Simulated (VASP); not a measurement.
Wanted: the native input for a VASP 6.6.1 run.

* Task: single point
* Functional: PBEsol
* Potentials or basis: VASP PAW PBE potentials, release 64 (Ni)
* Cutoff: 520 eV
* k mesh: 15 × 11 × 1
* Occupations: fermi-dirac, width 0.05 eV
* Spin: collinear spin, ferromagnetic start
* Starting moments: [1.0, 1.0, 1.0, 1.0, 1.0] μB
* Dipole correction: yes
* Electric field (eV/Å): -0.2 eV/Å
* Further INCAR settings: ALGO = Normal; EDIFF = 1e-07; NBANDS = 37; EFIELD = -0.2

The structure of Ni lies in POSCAR:

```
Ni
1.0
    2.4483042247      0.0000000000      0.0000000000
    0.0000000000      3.4624250394      0.0000000000
    0.0000000000      0.0000000000     20.8966000000
Ni
5
Direct
    0.0000000000      0.0000000000      0.3873806646
    0.5000000000      0.5000000000      0.4395544095
    0.0000000000      0.0000000000      0.5000000092
    0.5000000000      0.5000000000      0.5604455679
    0.0000000000      0.0000000000      0.6126193488
```

One way to write it, as run:

INCAR

```
SYSTEM = Ni
ALGO = Normal
DIPOL = 0.5 0.5 0.500
EDIFF = 1E-7
EFIELD = -0.2
ENCUT = 520
GGA = PS
IDIPOL = 3
ISIF = 2
ISMEAR = -1
ISPIN = 2
LASPH = .TRUE.
LCHARG = .TRUE.
LDIPOL = .TRUE.
LELF = .TRUE.
LMAXMIX = 4
LORBIT = 11
LREAL = .FALSE.
LVACPOTAV = .TRUE.
LVHAR = .TRUE.
LWAVE = .FALSE.
MAGMOM = 1 1 1 1 1
NBANDS = 37
NELM = 150
PREC = Accurate
SIGMA = 0.05
```

KPOINTS

```
k-points
0
G
  15 11 1
  0 0 0
```

Potentials or basis: VASP PAW PBE potentials, release 64 (Ni).

Launch:

```bash
$ cat potpaw_PBE.64/Ni/POTCAR > POTCAR
$ mpirun -np 1 vasp_std > vasp.out
```

It gave:

```json
{
  "Largest force": "0.016 eV/Å",
  "Net moment": "3.48 μB per cell",
  "Site moments": "Ni +0.76, +0.64, +0.67 (each value once) μB",
  "Valence electrons inside the program's atomic spheres": "Ni 9.21, 9.37, 9.41 (each value once)"
}
```

Caveat: the PAW data sets were made with another functional, which shifts forces and pressure a little.

It took 29 min on 1 thread of Oxide Virtual Turin-like Processor (shared host), peak memory 0.57 GiB.
